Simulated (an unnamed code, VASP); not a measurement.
## Two plane-wave programs on Tl2Te2O

File INCAR:

```
ALGO = Fast
EDIFF = 1E-6
EDIFFG = -0.01
ENCUT = 600
GGA = PE
IBRION = 2
ISIF = 3
ISMEAR = 0
IVDW = 12
LASPH = T
LCHARG = F
LREAL = F
LWAVE = F
NELM = 100
NSW = 100
PREC = Accurate
SIGMA = 0.1
```

The input KPOINTS:

```
k-points
0
Gamma
  12 12 4
```

File POSCAR:

```
Tl2Te2O
1.0
    3.7592837057      0.0000000000      0.0000000000
   -1.8796418528      3.2556351891      0.0000000000
    0.0000000000      0.0000000000     10.1129716835
Tl Te O
2 2 1
Direct
    0.6666666667      0.3333333333      0.1394410231
    0.3333333333      0.6666666667      0.8605589769
    0.3333333333      0.6666666667      0.3940814306
    0.6666666667      0.3333333333      0.6059185694
    0.0000000000      0.0000000000      0.0000000000
```

Input for the unnamed code:

```yaml
crystal:
  lattice:
    - [3.7592837057, 0.0, 0.0]
    - [-1.8796418528, 3.2556351891, 0.0]
    - [0.0, 0.0, 10.1129716835]
  atoms:
    - { symbol: Tl, position: [0.6666666667, 0.3333333333, 0.1394410231] }
    - { symbol: Tl, position: [0.3333333333, 0.6666666667, 0.8605589769] }
    - { symbol: Te, position: [0.3333333333, 0.6666666667, 0.3940814306] }
    - { symbol: Te, position: [0.6666666667, 0.3333333333, 0.6059185694] }
    - { symbol: O, position: [0.0, 0.0, 0.0] }
basis:
  ecutwfc: 420
kpoints:
  mp_grid: { grid: [12, 12, 4] }
hamiltonian:
  xc: pbe
  dispersion: d3bj
scf:
  occupations: { method: gaussian, width: 0.1 }
output:
  forces: true
  stress: true
  eigenvalues: true
  write_density: true
  write_potential: true
  elf: true
  volumetric_format: npy
relax:
  adjacent_minimum: "off"
  f_tol: 0.01
  max_steps: 80
  cell: { stress_tol: 0.05 }
```

Alike in both runs: task relaxation of cell and atoms; functional PBE; dispersion D3(BJ); k mesh 12 × 12 × 4; occupations gaussian, width 0.1 eV; no spin polarisation.

|  | VASP | unnamed code |
| --- | --- | --- |
| version | VASP 6.6.1 | unnamed code |
| potentials or method | VASP PAW PBE potentials, release 64 (Tl_d, Te, O) | scalar-relativistic, plane waves, PAW |
| plane-wave cutoff (eV) | 600 | 420 |
| valence electrons in the cell | 44 | 64 |

VASP gave:

```
gap on the k mesh at the Fermi level, each at its own relaxed structure (eV)  : none
relaxed volume (Å³/atom)                                                      : 25.29
relaxed length of the cell vector where the two differ most in proportion (Å) : 10.875
```

Task: What did the unnamed code give for the same quantities?

Result: gap on the k mesh at the Fermi level, each at its own relaxed structure (eV): none; relaxed volume (Å³/atom): 25.29; relaxed length of the cell vector where the two differ most in proportion (Å): 10.855.

A gap of «none» marks a metal or a gap that the smearing closes. VASP's potentials hold 44 valence electrons a cell and the unnamed code's 64, so a difference there can come from the potentials and not from the codes.

Spin-orbit coupling is off throughout.

Time and hardware:

- unnamed code: 8.1 min of wall time on 1 thread of an Intel Xeon at 2.5 GHz (Skylake/Cascade Lake), started by `dft run input.yaml --threads 1 --pin off --max-ram 2560MiB --backend cpu --events-out ev --progress --plain --runs-dir out`.

Each run was timed once on a shared host, so it is rough. The unnamed code's time covers its whole relaxation, of 11 steps. The unnamed code was a development build. These times show the scale of the cost.
